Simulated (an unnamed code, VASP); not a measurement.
## One calculation of ZrTa3Nb, two programs

INCAR

```
SYSTEM = ZrTa3Nb
PREC     = Accurate       ! precision mode
ENCUT    = 600            ! plane-wave cutoff, eV
EDIFF    = 1E-6           ! SCF threshold, eV
ISMEAR   = 0              ! smearing method
SIGMA    = 0.1            ! smearing width, eV
LREAL    = .False.        ! projectors in reciprocal space
LASPH    = .True.         ! aspherical terms in the spheres
NELM     = 100            ! most SCF steps
ALGO     = Fast           ! electronic algorithm
ISIF     = 3              ! what is computed and relaxed
LWAVE    = .False.        ! write WAVECAR
LCHARG   = .False.        ! write CHGCAR
GGA      = PE             ! functional
IBRION   = 2              ! ionic algorithm
NSW      = 90             ! ionic steps
EDIFFG   = -0.04          ! ionic threshold
```

Contents of KPOINTS:

```
regular mesh
0
Gamma
  4 4 4
  0 0 0
```

POSCAR

```
ZrTa3Nb
1.0
    4.2701804910      0.0000000000      0.0000000000
    0.0000000000      4.2701804910      0.0000000000
    0.0000000000      0.0000000000      4.2701804910
Zr Ta Nb
1 3 1
Direct
    0.5000000000      0.5000000000      0.5000000000
    0.0000000000      0.5000000000      0.5000000000
    0.5000000000      0.0000000000      0.5000000000
    0.5000000000      0.5000000000      0.0000000000
    0.0000000000      0.0000000000      0.0000000000
```

Input for the unnamed code:

```yaml
crystal:
  lattice:
    - [4.270180491, 0.0, 0.0]
    - [0.0, 4.270180491, 0.0]
    - [0.0, 0.0, 4.270180491]
  atoms:
    - { symbol: Zr, position: [0.5, 0.5, 0.5] }
    - { symbol: Ta, position: [0.0, 0.5, 0.5] }
    - { symbol: Ta, position: [0.5, 0.0, 0.5] }
    - { symbol: Ta, position: [0.5, 0.5, 0.0] }
    - { symbol: Nb, position: [0.0, 0.0, 0.0] }
basis:
  ecutwfc: 420
kpoints:
  mp_grid: { grid: [4, 4, 4] }
hamiltonian:
  xc: pbe
scf:
  occupations: { method: gaussian, width: 0.1 }
  lower_state_search: "off"
output:
  forces: true
  stress: true
  eigenvalues: true
relax:
  adjacent_minimum: "off"
  f_tol: 0.04
  max_steps: 70
  cell: { stress_tol: 0.4 }
```

Alike in both runs: task relaxation of cell and atoms; functional PBE; k mesh 4 × 4 × 4; occupations gaussian, width 0.1 eV; no spin polarisation.

```csv
,VASP,unnamed code
version,VASP 6.6.1,unnamed code
potentials or method,"VASP PAW PBE potentials, release 64 (Zr_sv, Ta_pv, Nb_sv), cutoff 600 eV","scalar-relativistic, plane waves, PAW"
valence electrons in the cell,58,64
```

```tsv
	VASP	unnamed code	unnamed code less VASP
gap on the k mesh at the Fermi level, each at its own relaxed structure (eV)	none	none	-
relaxed volume (Å³/atom)	22.64	22.61	-0.035
relaxed length of the cell vector where the two differ most in proportion (Å)	4.838	4.835	-0.0025
```

A gap of «none» marks a metal or a gap that the smearing closes. VASP's potentials hold 58 valence electrons a cell and the unnamed code's 64, so a difference there can come from the potentials and not from the codes.

The k mesh is coarse, so the values compare programs but aren't converged. Spin-orbit coupling is off throughout. Noted on VASP's run: the volume moved by over 15 %.

How long it took:

|  | unnamed code | VASP |
| --- | --- | --- |
| wall time | 15 s | not given |
| run on | 1 thread | 1 core |
| processor | Intel Xeon Platinum 8488C (Sapphire Rapids) | virtual AMD Turin |
| launch command | `dft run input.yaml --threads 1 --pin off --max-ram 2560MiB --backend cpu --events-out ev --progress --plain --runs-dir out` | `mpirun -np 1 vasp_std > vasp.out` |

Each run was timed once on a host shared with other jobs, which can slow it. The unnamed code's time covers its whole relaxation, of 6 steps. The unnamed code was a development build.
